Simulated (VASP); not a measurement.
A run of VASP 6.6.1 is set up as follows.

Contents of INCAR:

```
PREC = Accurate
ENCUT = 520
EDIFF = 1E-7
ISMEAR = 0
SIGMA = 0.15
LREAL = False
LASPH = True
NELM = 100
ALGO = Normal
ISIF = 2
LWAVE = False
LCHARG = False
GGA = PE
NBANDS = 24
```

File KPOINTS:

```
regular mesh
0
Gamma
  12 12 12
```

POSCAR

```
CoPdO2
1.0
    1.4310570750      0.8262211875      5.9455726759
   -1.4310570750      0.8262211875      5.9455726759
    0.0000000000     -1.6524423749      5.9455726759
Co Pd O
1 1 2
Direct
    0.5000000000      0.5000000000      0.5000000000
    0.0000000000      0.0000000000      0.0000000000
    0.1128397895      0.1128397895      0.1128397895
    0.8871602105      0.8871602105      0.8871602105
```

Potentials or basis: VASP PAW PBE potentials, release 64 (Co, Pd, O).

The run is started by

```sh
$ cat potpaw_PBE.64/Co/POTCAR potpaw_PBE.64/Pd/POTCAR potpaw_PBE.64/O/POTCAR > POTCAR
$ mpirun -np 1 vasp_std > vasp.out
```

Task: What does it give for the band gap on the k mesh?

Result: Zero (an odd number of electrons rules out a gap without spin polarisation).

Task: What does it give for the pressure?

Result: 0.2 GPa.

Stress tensor (GPa, compression positive):
```
0.12 0.00 0.00
0.00 0.12 0.00
0.00 0.00 0.39
```

Caveat: an odd number of electrons without spin polarisation forces a metal; a magnetic or distorted state may lie lower; the run has no spin polarisation; semilocal functionals often make such compounds metallic where correlation or magnetic order opens a gap, which also shifts bond lengths. Spin polarisation is off, so any magnetic state and its effect on volume and gap are missing.

The PBE single point behind this (4 atoms in its input) took 16 min of wall time on one MPI rank of Intel Xeon 8259CL. The host was shared, so the time is rough.
